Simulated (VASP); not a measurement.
# ZnS in VASP: single point with PBE

Aim: the single point of ZnS with PBE.

Everything below comes from runs of VASP 6.6.1. Logs are shortened: lines on timing, memory, paths and dates and some standing lists are left out, and cuts for length are marked.

## (1) The cell of the first run

The cell holds a slab with vacuum, 24 atoms: a = 7.698 Å, b = 7.698 Å, c = 23.071 Å, α = 90.00°, β = 90.00°, γ = 120.00°.

## (2) Single point, PBE

INCAR reads:

```
SYSTEM = ZnS
  PREC = Accurate
  ENCUT = 400
  EDIFF = 1E-6
  ISMEAR = 0
  SIGMA = 0.05
  LREAL = .FALSE.
  LASPH = .TRUE.
  NELM = 120
  ALGO = Normal
  ISIF = 2
  LWAVE = .FALSE.
  LCHARG = .TRUE.
  LDIPOL = .TRUE.
  IDIPOL = 3
  DIPOL = 0.5 0.5 0.497
  GGA = PE
  LELF = .TRUE.
  LVHAR = .TRUE.
  LVACPOTAV = .TRUE.
  NBANDS = 126
  GGA_COMPAT = .FALSE.
  NELMDL = -8
```

KPOINTS reads:

```
regular mesh
0
G
  3 3 1
  0 0 0
```

POSCAR reads:

```
ZnS
1.0
    7.6977453978      0.0000000000      0.0000000000
   -3.8488726989      6.6664430664      0.0000000000
    0.0000000000      0.0000000000     23.0708306480
S Zn
12 12
Direct
    0.5000000000      0.0000000000      0.3467582127
    0.5000000000      0.5000000000      0.3467582127
    0.0000000000      0.0000000000      0.3467582127
    0.0000000000      0.5000000000      0.3467582127
    0.6666666667      0.8333333333      0.4829731347
    0.6666666667      0.3333333333      0.4829731347
    0.1666666667      0.8333333333      0.4829731347
    0.1666666667      0.3333333333      0.4829731347
    0.8333333333      0.6666666667      0.6308905440
    0.8333333333      0.1666666667      0.6308905440
    0.3333333333      0.6666666667      0.6308905440
    0.3333333333      0.1666666667      0.6308905440
    0.1666666667      0.8333333333      0.3808119432
    0.1666666667      0.3333333333      0.3808119432
    0.6666666667      0.8333333333      0.3808119432
    0.6666666667      0.3333333333      0.3808119432
    0.3333333333      0.6666666667      0.5035994691
    0.3333333333      0.1666666667      0.5035994691
    0.8333333333      0.6666666667      0.5035994691
    0.8333333333      0.1666666667      0.5035994691
    0.5000000000      0.5000000000      0.6348954650
    0.5000000000      0.0000000000      0.6348954650
    0.0000000000      0.5000000000      0.6348954650
    0.0000000000      0.0000000000      0.6348954650
```

Potentials or basis: VASP PAW PBE potentials, release 64 (S, Zn).

On the command line:

```bash
> cat potpaw_PBE.64/S/POTCAR potpaw_PBE.64/Zn/POTCAR > POTCAR
> mpirun -np 1 vasp_std > vasp.out
```

OUTCAR:

```text
SYSTEM = ZnS
   PREC = Accurate
   ENCUT = 400
   EDIFF = 1E-6
   ISMEAR = 0
   LREAL = .FALSE.
   LASPH = .TRUE.
   NELM = 120
   ISIF = 2
   GGA = PE
   NELMDL = -8

 ion  position               nearest neighbor table
   1  0.500  0.000  0.347-  13 2.36  16 2.36  15 2.36
   2  0.500  0.500  0.347-  14 2.36  15 2.36  16 2.36
   3  0.000  0.000  0.347-  15 2.36  14 2.36  13 2.36
   4  0.000  0.500  0.347-  16 2.36  13 2.36  14 2.36
   5  0.667  0.833  0.483-  19 2.27  17 2.27  20 2.27  15 2.36
   6  0.667  0.333  0.483-  20 2.27  18 2.27  19 2.27  16 2.36
   7  0.167  0.833  0.483-  17 2.27  19 2.27  18 2.27  13 2.36
   8  0.167  0.333  0.483-  18 2.27  20 2.27  17 2.27  14 2.36
   9  0.833  0.667  0.631-  21 2.22  24 2.22  23 2.22
  10  0.833  0.167  0.631-  22 2.22  23 2.22  24 2.22
  11  0.333  0.667  0.631-  23 2.22  22 2.22  21 2.22
  12  0.333  0.167  0.631-  24 2.22  21 2.22  22 2.22
  13  0.167  0.833  0.381-   7 2.36   1 2.36   4 2.36   3 2.36
  14  0.167  0.333  0.381-   8 2.36   2 2.36   3 2.36   4 2.36
  15  0.667  0.833  0.381-   5 2.36   3 2.36   2 2.36   1 2.36
  16  0.667  0.333  0.381-   6 2.36   4 2.36   1 2.36   2 2.36
  17  0.333  0.667  0.504-   7 2.27   5 2.27   8 2.27
  18  0.333  0.167  0.504-   8 2.27   6 2.27   7 2.27
  19  0.833  0.667  0.504-   5 2.27   7 2.27   6 2.27
  20  0.833  0.167  0.504-   6 2.27   8 2.27   5 2.27
  21  0.500  0.500  0.635-   9 2.22  12 2.22  11 2.22
  22  0.500  0.000  0.635-  10 2.22  11 2.22  12 2.22
  23  0.000  0.500  0.635-  11 2.22  10 2.22   9 2.22
  24  0.000  0.000  0.635-  12 2.22   9 2.22  10 2.22

  LATTYP: Found a hexagonal cell.
 ALAT       =     7.6977453978
 C/A-ratio  =     2.9970893367

  Lattice vectors:

 A1 = (   7.6977453978,   0.0000000000,   0.0000000000)
 A2 = (  -3.8488726989,   6.6664430664,   0.0000000000)
 A3 = (   0.0000000000,   0.0000000000,  23.0708306480)

Analysis of symmetry for initial positions (statically):
=====================================================================
 Subroutine PRICEL returns following result:

  LATTYP: Found a hexagonal cell.
 ALAT       =     3.8488726989
 C/A-ratio  =     5.9941786733

  Lattice vectors:

 A1 = (   3.8488726989,   0.0000000000,   0.0000000000)
 A2 = (  -1.9244363495,   3.3332215332,   0.0000000000)
 A3 = (   0.0000000000,   0.0000000000,  23.0708306480)

   4 primitive cells build up your supercell.

 Routine SETGRP: Setting up the symmetry group for a
 hexagonal supercell.

 Subroutine GETGRP returns: Found  6 space group operations
 (whereof  6 operations were pure point group operations)
 out of a pool of 24 trial point group operations.

The static configuration has the point symmetry C_3v.

Analysis of symmetry for dynamics (positions and initial velocities):
=====================================================================
 Subroutine PRICEL returns following result:

  LATTYP: Found a hexagonal cell.
 ALAT       =     3.8488726989
 C/A-ratio  =     5.9941786733

  Lattice vectors:

 A1 = (   3.8488726989,   0.0000000000,   0.0000000000)
 A2 = (  -1.9244363495,   3.3332215332,   0.0000000000)
 A3 = (   0.0000000000,   0.0000000000,  23.0708306480)

   4 primitive cells build up your supercell.

 Routine SETGRP: Setting up the symmetry group for a
 hexagonal supercell.

 Subroutine GETGRP returns: Found  6 space group operations
 (whereof  6 operations were pure point group operations)
 out of a pool of 24 trial point group operations.

The dynamic configuration has the point symmetry C_3v.

 Subroutine INISYM returns: Found  6 space group operations
 (whereof  6 operations are pure point group operations),
 and found     4 'primitive' translations

----------------------------------------------------------------------------------------

                                     Primitive cell

  volume of cell :     295.9790

  direct lattice vectors                    reciprocal lattice vectors
     3.848872699  0.000000000  0.000000000     0.259816335  0.150005031  0.000000000
    -1.924436349  3.333221533  0.000000000     0.000000000  0.300010062  0.000000000
     0.000000000  0.000000000 23.070830648     0.000000000  0.000000000  0.043344777

  length of vectors
     3.848872699  3.848872699 23.070830648     0.300010062  0.300010062  0.043344777

  position of ions in fractional coordinates (direct lattice)
     1.000000000  0.000000000  0.346758213
     0.333333333  0.666666667  0.482973135
     0.666666667  0.333333333  0.630890544
     0.333333333  0.666666667  0.380811943
     0.666666667  0.333333333  0.503599469
     1.000000000  0.000000000  0.634895465

  ion indices of the primitive-cell ions
   primitive index   ion index
                 1           1
                 2           5
                 3          12
                 4          15
                 5          18
                 6          22

----------------------------------------------------------------------------------------

 KPOINTS: regular mesh

Automatic generation of k-mesh.
 Grid dimensions read from file:
 generate k-points for:    3    3    1

 Generating k-lattice:

  Cartesian coordinates                     Fractional coordinates (reciprocal lattice)
     0.043302723  0.025000839  0.000000000     0.333333333  0.000000000  0.000000000
     0.000000000  0.050001677  0.000000000     0.000000000  0.333333333  0.000000000
     0.000000000  0.000000000  0.043344777     0.000000000  0.000000000  1.000000000

  Length of vectors
     0.050001677  0.050001677  0.043344777

  Shift w.r.t. Gamma in fractional coordinates (k-lattice)
     0.000000000  0.000000000  0.000000000

 Subroutine IBZKPT returns following result:
 ===========================================

 Found      3 irreducible k-points:

 Following reciprocal coordinates:
            Coordinates               Weight
  0.000000  0.000000  0.000000      1.000000
  0.333333 -0.000000  0.000000      6.000000
  0.333333  0.333333  0.000000      2.000000
   k-points           NKPTS =      3   k-points in BZ     NKDIM =      3   number of bands    NBANDS=    126
   number of dos      NEDOS =    301   number of ions     NIONS =     24
   total plane-waves  NPLWV = 375000
   dimension x,y,z NGX =    50 NGY =   50 NGZ =  150
   dimension x,y,z NGXF=   100 NGYF=  100 NGZF=  300
   ions per type =              12  12
   NGX,Y,Z   is equivalent  to a cutoff of  10.80, 10.80, 10.81 a.u.
   NGXF,Y,Z  is equivalent  to a cutoff of  21.60, 21.60, 21.62 a.u.
 SYSTEM =  ZnS
   PREC   = accura    normal or accurate (medium, high low for compatibility)
   ISTART =      0    job   : 0-new  1-cont  2-samecut
   ICHARG =      2    charge: 1-file 2-atom 10-const
   ISPIN  =      1    spin polarized calculation?
   LNONCOLLINEAR =      F non collinear calculations
   LSORBIT =      F    spin-orbit coupling
   LASPH  =      T    aspherical Exc in radial PAW
   ENCUT  =  400.0 eV  29.40 Ry    5.42 a.u.  12.55 12.55 37.62*2*pi/ulx,y,z
   NELM   =    120;   NELMIN=  2; NELMDL= -8     # of ELM steps
   EDIFF  = 0.1E-05   stopping-criterion for ELM
   LREAL  =      F    real-space projection
   EDIFFG = 0.1E-04   stopping-criterion for IOM
   NSW    =      0    number of steps for IOM
   IBRION =     -1    ionic relax: 0-MD 1-quasi-New 2-CG
   NFREE  =      0    steps in history (QN), initial steepest desc. (CG)
   ISIF   =      2    stress and relaxation
   ISYM   =      2    0-nonsym 1-usesym 2-fastsym
   POTIM  = 0.5000    time-step for ionic-motion
   TEBEG  =    0.0;   TEEND  =   0.0 temperature during run
   PSTRESS=    0.0 pullay stress
   NELECT =     216.0000    total number of electrons
   NUPDOWN=      -1.0000    fix difference up-down
   EMIN   =  10.00;   EMAX   =-10.00  energy-range for DOS
   EFERMI =   0.00;   METHOD = LEGACY
   ISMEAR =     0;   SIGMA  =   0.05  broadening in eV -4-tet -1-fermi 0-gaus
   EFERMI_NEDOS =   21; number of points for ismear=-14 and -15
   IALGO  =     38    algorithm
   IMIX   =      4    mixing-type and parameters
     AMIX     =   0.40;   BMIX     =  1.00
     AMIX_MAG =   1.60;   BMIX_MAG =  1.00
  volume/ion in A,a.u.               =      49.33       332.89
  Fermi-wavevector in a.u.,A,eV,Ry     =   0.928508  1.754626 11.729958  0.862128
  Thomas-Fermi vector in A             =   2.054692
   LORBIT       =      0    0 simple, 1 ext, 2 COOP (PROOUT), +10 PAW based schemes
   GGA     = PE    functional components
   LHFCALC =     F    Hartree Fock is set to
   AEXX    =    0.0000 exact exchange contribution
   IVDW    =     0    specifies the selected vdW correction
   LEPSILON=     F    determine dielectric tensor
   LRPA    =     F    only Hartree local field effects (RPA)
 non-spin polarized calculation
 Gauss-broadening in eV      SIGMA  =   0.05
  energy-cutoff  :      400.00
  volume of cell :     1183.92
 maximum number of plane-waves:     21615
 NGX is ok and might be reduce to    50

 dipolmoment           0.000000      0.000000      0.000006 electrons x Angstroem

 number of electron     216.0000027 magnetization

 dipolmoment           0.000000      0.000000     -1.305814 electrons x Angstroem

 Free energy of the ion-electron system (eV)
  ---------------------------------------------------
  ext. energy  EPLUGINS =         0.00000000
  ---------------------------------------------------
  free energy    TOTEN  =       -75.53109783 eV

  energy without entropy =      -75.52091961  energy(sigma->0) =      -75.52600872

 E-fermi :  -1.0636     XC(G=0):  -4.4415

 val. band max:       -1.3711581634   @ k =   0.3333  -0.0000   0.0000
 cond. band min:      -1.0522258974   @ k =   0.0000   0.0000   0.0000
 fundamental gap:      0.3189322661
 Fermi energy:        -1.0635780398

 k-point     1 :       0.0000    0.0000    0.0000
  band No.  band energies     occupation
      1     -17.2278      2.00000
      2     -16.4924      2.00000
      3     -16.4924      2.00000
      4     -16.4924      2.00000
      5     -16.2032      2.00000
      6     -15.5465      2.00000
[... 112 lines left out ...]
    119       0.4721      0.00000
    120       0.4721      0.00000

 k-point     2 :       0.3333   -0.0000    0.0000
  band No.  band energies     occupation
      1     -17.0638      2.00000
      2     -16.6986      2.00000
      3     -16.4978      2.00000
      4     -16.4978      2.00000
      5     -16.0544      2.00000
      6     -15.7277      2.00000
[... 112 lines left out ...]
    119       0.8801      0.00000
    120       0.8801      0.00000

 k-point     3 :       0.3333    0.3333    0.0000
  band No.  band energies     occupation
      1     -16.7963      2.00000
      2     -16.7963      2.00000
      3     -16.7963      2.00000
      4     -16.3952      2.00000
      5     -15.8144      2.00000
      6     -15.8144      2.00000
[... 112 lines left out ...]
    119       0.9466      0.00000
    120       1.6586      0.00000
 [bands above 120 left out]

------------------------ aborting loop because EDIFF is reached ----------------------------------------

  FORCE on cell =-STRESS in cart. coord.  units (eV):
  Direction    XX          YY          ZZ          XY          YZ          ZX
  --------------------------------------------------------------------------------------
  -------------------------------------------------------------------------------------
  Total        5.4814582      5.4814582      5.3119224      0.0000000     -0.0000000      0.0000000
  in kB        7.4179815      7.4179815      7.1885510      0.0000000     -0.0000000      0.0000000
  external PRESSURE =       7.3415046 kB  Pullay stress =       0.0000000 kB

 VOLUME and BASIS-vectors are now :
 -----------------------------------------------------------------------------
  energy-cutoff  :      400.00
  volume of cell :     1183.92
      direct lattice vectors                 reciprocal lattice vectors
     7.697745398  0.000000000  0.000000000     0.129908168  0.075002516  0.000000000
    -3.848872699  6.666443066  0.000000000     0.000000000  0.150005031  0.000000000
     0.000000000  0.000000000 23.070830648     0.000000000  0.000000000  0.043344777

 POSITION                                       TOTAL-FORCE (eV/Angst)
 -----------------------------------------------------------------------------------
      3.84887      0.00000      8.00000        -0.000000      0.000000      0.758891
      1.92444      3.33322      8.00000         0.000000      0.000000      0.758891
      0.00000      0.00000      8.00000        -0.000000      0.000000      0.758891
     -1.92444      3.33322      8.00000         0.000000      0.000000      0.758891
      1.92444      5.55537     11.14259        -0.000000      0.000000      0.871888
      3.84887      2.22215     11.14259        -0.000000     -0.000000      0.871888
[... 16 lines left out ...]
     -1.92444      3.33322     14.64757        -0.000000      0.000000     -0.000543
      0.00000      0.00000     14.64757        -0.000000     -0.000000     -0.000543
 -----------------------------------------------------------------------------------
    total drift:                               -0.000037     -0.000001     -0.015904

  FREE ENERGIE OF THE ION-ELECTRON SYSTEM (eV)
  ---------------------------------------------------
  free  energy   TOTEN  =       -75.5310978284 eV

  energy  without entropy=      -75.5209196141  energy(sigma->0) =      -75.52600872

 vacuum level on the upper side and lower side of the slab         1.026         5.632
```

Wall time 25 min (1 thread of Oxide Virtual Turin-like, shared host); peak memory 0.8 GiB.

Results:

| Quantity | Value |
| --- | --- |
| Free energy | -75.5311 eV |
| Largest force | 1.644 eV/Å |
| Band gap on the k mesh | zero (filled and empty bands touch) |

Forces in eV/Å, atoms in the order of the input:
```
S    0.000  0.000  0.759
S    0.000  0.000  0.759
S    0.000  0.000  0.759
S    0.000  0.000  0.759
S    0.000  0.000  0.872
S    0.000  0.000  0.872
S    0.000  0.000  0.872
S    0.000  0.000  0.872
S    0.000  0.000  0.002
S    0.000  0.000  0.002
S    0.000  0.000  0.002
S    0.000  0.000  0.002
Zn   0.000  0.000 -1.644
Zn   0.000  0.000 -1.644
Zn   0.000  0.000 -1.644
Zn   0.000  0.000 -1.644
Zn   0.000  0.000  0.011
Zn   0.000  0.000  0.011
Zn   0.000  0.000  0.011
Zn   0.000  0.000  0.011
Zn   0.000  0.000 -0.001
Zn   0.000  0.000 -0.001
Zn   0.000  0.000 -0.001
Zn   0.000  0.000 -0.001
```

Levels at points of the mesh, in eV from the Fermi level:
```tsv
k point	band 104	band 105	band 106	band 107	band 108	band 109	band 110	band 111	band 112	band 113
(0.00, 0.00, 0.00)	-0.90	-0.90	-0.90	-0.83	0.01	0.01	0.31	0.31	0.31	0.43
```

The gap in the log of VASP goes by the Fermi energy; the results here count the filled bands.